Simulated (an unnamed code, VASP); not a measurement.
**Ga in VASP and in the unnamed code**

Contents of INCAR:

```
ALGO = Fast
EDIFF = 1E-6
ENCUT = 520
GGA = PS
ISIF = 2
ISMEAR = -1
LASPH = T
LCHARG = F
LREAL = F
LWAVE = F
NBANDS = 20
NELM = 60
PREC = Accurate
SIGMA = 0.05
```

File KPOINTS:

```
k-points
0
Gamma
  8 9 7
```

Contents of POSCAR:

```
Ga
1.0
    1.4031325000     -4.0334150000      0.0000000000
    1.3628675000      4.0195850000      0.0000000000
   -0.1174474948      0.0005872375      3.3299294416
Ga
2
Direct
    0.1310000000      0.8690000000      0.7500000000
    0.8690000000      0.1310000000      0.2500000000
```

The input input.yaml:

```yaml
crystal:
  lattice:
    - [1.4031325, -4.033415, 0.0]
    - [1.3628675, 4.019585, 0.0]
    - [-0.1174474948, 0.0005872375, 3.3299294416]
  atoms:
    - { symbol: Ga, position: [0.131, 0.869, 0.75] }
    - { symbol: Ga, position: [0.869, 0.131, 0.25] }
hamiltonian:
  xc: pbesol
  pseudopotentials: { kind: paw }
kpoints:
  mp_grid: { grid: [8, 9, 7] }
  band_path:
    path:
      - [[0.0, 0.0, -0.5], [0.0, 0.0, 0.0], [-0.5, 0.5, 0.0]]
      - [[-0.5, 0.5, -0.5], [0.0, 0.0, 0.0], [0.5, 0.0, 0.0]]
      - [[0.5, 0.0, -0.5], [0.0, 0.0, 0.0], [0.0, 0.5, 0.0]]
      - [[0.0, 0.5, -0.5], [0.0, 0.0, 0.0]]
    npoints: 14
scf:
  occupations: { method: fermi_dirac, width: 0.05 }
  n_extra_bands: 6
output:
  forces: true
  stress: true
  eigenvalues: true
  fatbands: false
```

Alike in both runs: functional PBEsol; k mesh 8 × 9 × 7; occupations fermi-dirac, width 0.05 eV; no spin polarisation.

|  | VASP | unnamed code |
| --- | --- | --- |
| version | VASP 6.6.1 | unnamed code |
| potentials or method | VASP PAW PBE potentials, release 64 (Ga_d) | unnamed-code PAW |
| plane-wave cutoff (eV) | 520 | 420 |
| valence electrons in the cell | 26 | 26 |
| task | single point | band structure |

|  | VASP | unnamed code | unnamed code less VASP |
| --- | --- | --- | --- |
| gap on the k mesh at the Fermi level (eV) | none | none | - |
| pressure (GPa) | -1.6 | -1.7 | -0.07 |
| traceless stress, the component that is largest in VASP (GPa) | 1.31 | 1.30 | -0.013 |
| rms of the force components (eV/Å) | 0.137 | 0.136 | -0.0007 |

VASP's potentials were made for PBE, not for PBEsol. Atom by atom the forces differ by 0.001 eV/Å (rms over components). A gap of «none» marks a metal or a gap that the smearing closes.

Cost of the runs:

|  | VASP | unnamed code |
| --- | --- | --- |
| wall time | not given | 5.6 s |
| run on | 1 core | 2 threads |
| processor | AMD EPYC 9R45 (Zen 5) | AMD EPYC 7R13 (Zen 3) |
| launch command | `mpirun -np 1 vasp_std > vasp.out` | `dft run input.yaml --threads 2 --pin off --max-ram 5632MiB --backend cpu --events-out ev --progress --plain --runs-dir out` |

Each run was timed once on a host shared with other jobs, which can slow it. A time includes anything else that the run computed. The unnamed code was a development build. These times show the scale of the cost.
